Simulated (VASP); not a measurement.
# Ge (Cmcm) in VASP: single point with r2SCAN

Aim: the single point of Ge with r2SCAN.

Program: VASP 6.6.1. These are calculated values, not measurements. Logs are shortened: lines on timing, memory, paths and dates and some standing lists are left out, and cuts for length are marked.

### Step 1. The cell of the first run

It takes space group Cmcm (No. 63, orthorhombic). Conventional cell: a = 2.976 Å, b = 5.189 Å, c = 4.728 Å, α = 90.00°, β = 90.00°, γ = 90.00°. Ge (site symmetry m2m) has 12 Ge at 2.92 to 2.99 Å within 3.9 Å.

This isn't the form of Ge at room conditions, which is diamond.

### Step 2. Single point, r2SCAN

The input, POSCAR:

```
Ge
1.0
    1.4880529250     -2.5946896100      0.0000000000
    1.4880529250      2.5946896100      0.0000000000
    0.0000000000      0.0000000000      4.7275957900
Ge
2
Direct
    0.6665533700      0.3334466300      0.2500000000
    0.3334466300      0.6665533700      0.7500000000
```

The input, INCAR.step1:

```
SYSTEM = Ge
  ALGO = Normal
  EDIFF = 1E-5
  ENCUT = 550
  GGA = PE
  GGA_COMPAT = .False.
  ISMEAR = 0
  LASPH = .True.
  LCHARG = .False.
  LREAL = .False.
  LWAVE = .True.
  NBANDS = 21
  NELM = 120
  PREC = Accurate
  SIGMA = 0.1
```

The input, INCAR.step2:

```
SYSTEM = Ge
  ALGO = Normal
  EDIFF = 1E-6
  ENCUT = 550
  GGA_COMPAT = .False.
  ISIF = 2
  ISMEAR = 0
  ISTART = 1
  LASPH = .True.
  LCHARG = .False.
  LMIXTAU = .True.
  LREAL = .False.
  LWAVE = .False.
  METAGGA = R2SCAN
  NBANDS = 21
  NELM = 120
  PREC = Accurate
  SIGMA = 0.1
```

The input, KPOINTS:

```
k-points
0
Gamma
  8 8 4
  0 0 0
```

Potentials or basis: VASP PAW PBE potentials, release 64 (Ge_d).

Launch:

```bash
> cat potpaw_PBE.64/Ge_d/POTCAR > POTCAR
> cp INCAR.step1 INCAR
> mpirun -np 1 vasp_std > vasp.out
> cp INCAR.step2 INCAR
> mpirun -np 1 vasp_std > vasp.out
```

OUTCAR:

```text
SYSTEM = Ge
   EDIFF = 1E-6
   ENCUT = 550
   ISIF = 2
   ISMEAR = 0
   ISTART = 1
   LASPH = .True.
   LREAL = .False.
   METAGGA = R2SCAN
   NELM = 120
   PREC = Accurate

 ion  position               nearest neighbor table
   1  0.667  0.333  0.250-
   2  0.333  0.667  0.750-

  LATTYP: Found a base centered orthorhombic cell.
 ALAT       =     2.9761058500
 B/A-ratio  =     1.7436809984
 C/A-ratio  =     1.5885173540

  Lattice vectors:

 A1 = (   1.4880529250,  -2.5946896100,   0.0000000000)
 A2 = (   1.4880529250,   2.5946896100,   0.0000000000)
 A3 = (   0.0000000000,   0.0000000000,   4.7275957900)

Analysis of symmetry for initial positions (statically):
=====================================================================
 Subroutine PRICEL returns:
 Original cell was already a primitive cell.

 Routine SETGRP: Setting up the symmetry group for a
 base centered orthorhombic supercell.

 Subroutine GETGRP returns: Found  8 space group operations
 (whereof  4 operations were pure point group operations)
 out of a pool of  8 trial point group operations.

The static configuration has the point symmetry C_2h.
 The point group associated with its full space group is D_2h.

Analysis of symmetry for dynamics (positions and initial velocities):
=====================================================================
 Subroutine PRICEL returns:
 Original cell was already a primitive cell.

 Routine SETGRP: Setting up the symmetry group for a
 base centered orthorhombic supercell.

 Subroutine GETGRP returns: Found  8 space group operations
 (whereof  4 operations were pure point group operations)
 out of a pool of  8 trial point group operations.

The dynamic configuration has the point symmetry C_2h.
 The point group associated with its full space group is D_2h.

 Subroutine INISYM returns: Found  8 space group operations
 (whereof  4 operations are pure point group operations),
 and found     1 'primitive' translations

----------------------------------------------------------------------------------------

                                     Primitive cell

  volume of cell :      36.5068

  direct lattice vectors                    reciprocal lattice vectors
     1.488052925 -2.594689610  0.000000000     0.336009554 -0.192701277  0.000000000
     1.488052925  2.594689610  0.000000000     0.336009554  0.192701277  0.000000000
     0.000000000  0.000000000  4.727595790     0.000000000  0.000000000  0.211524006

  length of vectors
     2.991106096  2.991106096  4.727595790     0.387345069  0.387345069  0.211524006

  position of ions in fractional coordinates (direct lattice)
     0.666553370  0.333446630  0.250000000
     0.333446630  0.666553370  0.750000000

  ion indices of the primitive-cell ions
   primitive index   ion index
                 1           1
                 2           2

----------------------------------------------------------------------------------------

 KPOINTS: k-points

Automatic generation of k-mesh.
 Grid dimensions read from file:
 generate k-points for:    8    8    4

 Generating k-lattice:

  Cartesian coordinates                     Fractional coordinates (reciprocal lattice)
     0.042001194 -0.024087660  0.000000000     0.125000000  0.000000000  0.000000000
     0.042001194  0.024087660  0.000000000     0.000000000  0.125000000  0.000000000
     0.000000000  0.000000000  0.052881001     0.000000000  0.000000000  0.250000000

  Length of vectors
     0.048418134  0.048418134  0.052881001

  Shift w.r.t. Gamma in fractional coordinates (k-lattice)
     0.000000000  0.000000000  0.000000000

 Subroutine IBZKPT returns following result:
 ===========================================

 Found     63 irreducible k-points:

 Following reciprocal coordinates:
            Coordinates               Weight
  0.000000  0.000000  0.000000      1.000000
  0.125000  0.000000  0.000000      4.000000
  0.250000  0.000000  0.000000      4.000000
  0.375000 -0.000000  0.000000      4.000000
  0.500000  0.000000  0.000000      2.000000
  0.125000  0.125000  0.000000      2.000000
[... 16 lines left out ...]
  0.125000  0.000000  0.250000      8.000000
  0.250000  0.000000  0.250000      8.000000
 [... further k-points ...]
   k-points           NKPTS =     63   k-points in BZ     NKDIM =     63   number of bands    NBANDS=     21
   number of dos      NEDOS =    301   number of ions     NIONS =      2
   total plane-waves  NPLWV =  20736
   dimension x,y,z NGX =    24 NGY =   24 NGZ =   36
   dimension x,y,z NGXF=    48 NGYF=   48 NGZF=   72
   ions per type =               2
   NGX,Y,Z   is equivalent  to a cutoff of  13.34, 13.34, 12.66 a.u.
   NGXF,Y,Z  is equivalent  to a cutoff of  26.68, 26.68, 25.32 a.u.
 SYSTEM =  Ge
   PREC   = accura    normal or accurate (medium, high low for compatibility)
   ISTART =      1    job   : 0-new  1-cont  2-samecut
   ICHARG =      0    charge: 1-file 2-atom 10-const
   ISPIN  =      1    spin polarized calculation?
   LNONCOLLINEAR =      F non collinear calculations
   LSORBIT =      F    spin-orbit coupling
   LASPH  =      T    aspherical Exc in radial PAW
   ENCUT  =  550.0 eV  40.42 Ry    6.36 a.u.   5.72  5.72  9.04*2*pi/ulx,y,z
   NELM   =    120;   NELMIN=  2; NELMDL=  0     # of ELM steps
   EDIFF  = 0.1E-05   stopping-criterion for ELM
   LREAL  =      F    real-space projection
   EDIFFG = 0.1E-04   stopping-criterion for IOM
   NSW    =      0    number of steps for IOM
   IBRION =     -1    ionic relax: 0-MD 1-quasi-New 2-CG
   NFREE  =      0    steps in history (QN), initial steepest desc. (CG)
   ISIF   =      2    stress and relaxation
   ISYM   =      2    0-nonsym 1-usesym 2-fastsym
   POTIM  = 0.5000    time-step for ionic-motion
   TEBEG  =    0.0;   TEEND  =   0.0 temperature during run
   PSTRESS=    0.0 pullay stress
   NELECT =      28.0000    total number of electrons
   NUPDOWN=      -1.0000    fix difference up-down
   EMIN   =  10.00;   EMAX   =-10.00  energy-range for DOS
   EFERMI =   0.00;   METHOD = LEGACY
   ISMEAR =     0;   SIGMA  =   0.10  broadening in eV -4-tet -1-fermi 0-gaus
   EFERMI_NEDOS =   21; number of points for ismear=-14 and -15
   IALGO  =     38    algorithm
   IMIX   =      4    mixing-type and parameters
     AMIX     =   0.40;   BMIX     =  1.00
     AMIX_MAG =   1.60;   BMIX_MAG =  1.00
  volume/ion in A,a.u.               =      18.25       123.18
  Fermi-wavevector in a.u.,A,eV,Ry     =   1.498544  2.831837 30.553703  2.245634
  Thomas-Fermi vector in A             =   2.610289
   LORBIT       =      0    0 simple, 1 ext, 2 COOP (PROOUT), +10 PAW based schemes
   METAGGA = R2SCAN    functional components
   LHFCALC =     F    Hartree Fock is set to
   AEXX    =    0.0000 exact exchange contribution
   IVDW    =     0    specifies the selected vdW correction
   LEPSILON=     F    determine dielectric tensor
   LRPA    =     F    only Hartree local field effects (RPA)
 non-spin polarized calculation
 Gauss-broadening in eV      SIGMA  =   0.10
  energy-cutoff  :      550.00
  volume of cell :       36.51
 maximum number of plane-waves:      1087
   NGX = 11   NGY = 11   NGZ = 19

 number of electron      28.0000012 magnetization

 Free energy of the ion-electron system (eV)
  ---------------------------------------------------
  ext. energy  EPLUGINS =         0.00000000
  ---------------------------------------------------
  free energy    TOTEN  =       -26.58952964 eV

  energy without entropy =      -26.58603484  energy(sigma->0) =      -26.58778224

 E-fermi :   7.1667     XC(G=0): -12.6656

 val. band max:        7.1597721259   @ k =   0.2500   0.0000   0.2500
 cond. band min:       7.2755040410   @ k =   0.5000   0.1250   0.2500
 fundamental gap:      0.1157319151
 Fermi energy:         7.1666644672

 k-point     1 :       0.0000    0.0000    0.0000
  band No.  band energies     occupation
      1     -18.4642      2.00000
      2     -18.4592      2.00000
      3     -18.4554      2.00000
      4     -18.4500      2.00000
      5     -18.4481      2.00000
      6     -18.4459      2.00000
[... 13 lines left out ...]
     20      20.6784      0.00000
     21      21.8773      0.00000

 k-point     2 :       0.1250    0.0000    0.0000
  band No.  band energies     occupation
      1     -18.4732      2.00000
      2     -18.4585      2.00000
      3     -18.4442      2.00000
      4     -18.4406      2.00000
      5     -18.4355      2.00000
      6     -18.4351      2.00000
[... 13 lines left out ...]
     20      21.3415      0.00000
     21      21.9933      0.00000

 k-point     3 :       0.2500    0.0000    0.0000
  band No.  band energies     occupation
      1     -18.4963      2.00000
      2     -18.4561      2.00000
      3     -18.4530      2.00000
      4     -18.4478      2.00000
      5     -18.4253      2.00000
      6     -18.4105      2.00000
[... 13 lines left out ...]
     20      20.2297      0.00000
     21      21.5297      0.00000

 k-point     4 :       0.3750   -0.0000    0.0000
  band No.  band energies     occupation
      1     -18.5164      2.00000
      2     -18.4734      2.00000
      3     -18.4604      2.00000
      4     -18.4593      2.00000
      5     -18.4065      2.00000
      6     -18.3962      2.00000
[... 13 lines left out ...]
     20      19.3669      0.00000
     21      20.7180      0.00000

 k-point     5 :       0.5000    0.0000    0.0000
  band No.  band energies     occupation
      1     -18.5243      2.00000
      2     -18.4825      2.00000
      3     -18.4639      2.00000
      4     -18.4630      2.00000
      5     -18.4023      2.00000
      6     -18.3984      2.00000
[... 13 lines left out ...]
     20      19.0633      0.00000
     21      20.3675      0.00000
[... 382 lines left out ...]
     20      19.2037      0.00000
     21      20.5360      0.00000

 k-point    22 :       0.0000    0.0000    0.2500
  band No.  band energies     occupation
      1     -18.4675      2.00000
      2     -18.4640      2.00000
      3     -18.4606      2.00000
      4     -18.4560      2.00000
      5     -18.4524      2.00000
      6     -18.4497      2.00000
[... 13 lines left out ...]
     20      20.8565      0.00000
     21      21.0381      0.00000

 k-point    23 :       0.1250    0.0000    0.2500
  band No.  band energies     occupation
      1     -18.4736      2.00000
      2     -18.4614      2.00000
      3     -18.4553      2.00000
      4     -18.4504      2.00000
      5     -18.4426      2.00000
      6     -18.4407      2.00000
[... 13 lines left out ...]
     20      20.2687      0.00000
     21      21.6980      0.00000

 k-point    24 :       0.2500    0.0000    0.2500
  band No.  band energies     occupation
      1     -18.4925      2.00000
      2     -18.4636      2.00000
      3     -18.4604      2.00000
      4     -18.4412      2.00000
      5     -18.4260      2.00000
      6     -18.4088      2.00000
[... 13 lines left out ...]
     20      19.0039      0.00000
     21      19.3388      0.00000

 [... further k-points ...]

------------------------ aborting loop because EDIFF is reached ----------------------------------------

  FORCE on cell =-STRESS in cart. coord.  units (eV):
  Direction    XX          YY          ZZ          XY          YZ          ZX
  --------------------------------------------------------------------------------------
  -------------------------------------------------------------------------------------
  Total       -0.4112165     -0.3489687      1.9126819      0.0000000     -0.0000000      0.0000000
  in kB      -18.0470808    -15.3152106     83.9419808      0.0000000     -0.0000000      0.0000000
  external PRESSURE =      16.8598964 kB  Pullay stress =       0.0000000 kB

 VOLUME and BASIS-vectors are now :
 -----------------------------------------------------------------------------
  energy-cutoff  :      550.00
  volume of cell :       36.51
      direct lattice vectors                 reciprocal lattice vectors
     1.488052925 -2.594689610  0.000000000     0.336009554 -0.192701277  0.000000000
     1.488052925  2.594689610  0.000000000     0.336009554  0.192701277  0.000000000
     0.000000000  0.000000000  4.727595790     0.000000000  0.000000000  0.211524006

 POSITION                                       TOTAL-FORCE (eV/Angst)
 -----------------------------------------------------------------------------------
      1.48805     -0.86431      1.18190         0.000000     -0.006683      0.000000
      1.48805      0.86431      3.54570         0.000000      0.006683      0.000000
 -----------------------------------------------------------------------------------
    total drift:                                0.000000     -0.000000      0.000000

  FREE ENERGIE OF THE ION-ELECTRON SYSTEM (eV)
  ---------------------------------------------------
  free  energy   TOTEN  =       -26.5895296370 eV

  energy  without entropy=      -26.5860348403  energy(sigma->0) =      -26.58778224
```

Run time: 2.2 min. Hardware: 1 thread of AMD EPYC 7R43 (Zen 3), shared host; peak memory 0.15 GiB.

What came out:

* Free energy: -26.5895 eV
* Pressure: 1.7 GPa
* Largest force: 0.007 eV/Å
* Band gap on the k mesh: zero (bands 14 and 15 overlap by 9.59 eV)

Forces in eV/Å, atoms in the order of the input:
```
Ge   0.000 -0.007  0.000
Ge   0.000  0.007  0.000
```

Caveat: the stress differs along the axes, from -2 to 8 GPa; the PAW data sets were made with another functional, which shifts forces and pressure a little.

The gap in the log of VASP goes by the Fermi energy; the results here count the filled bands.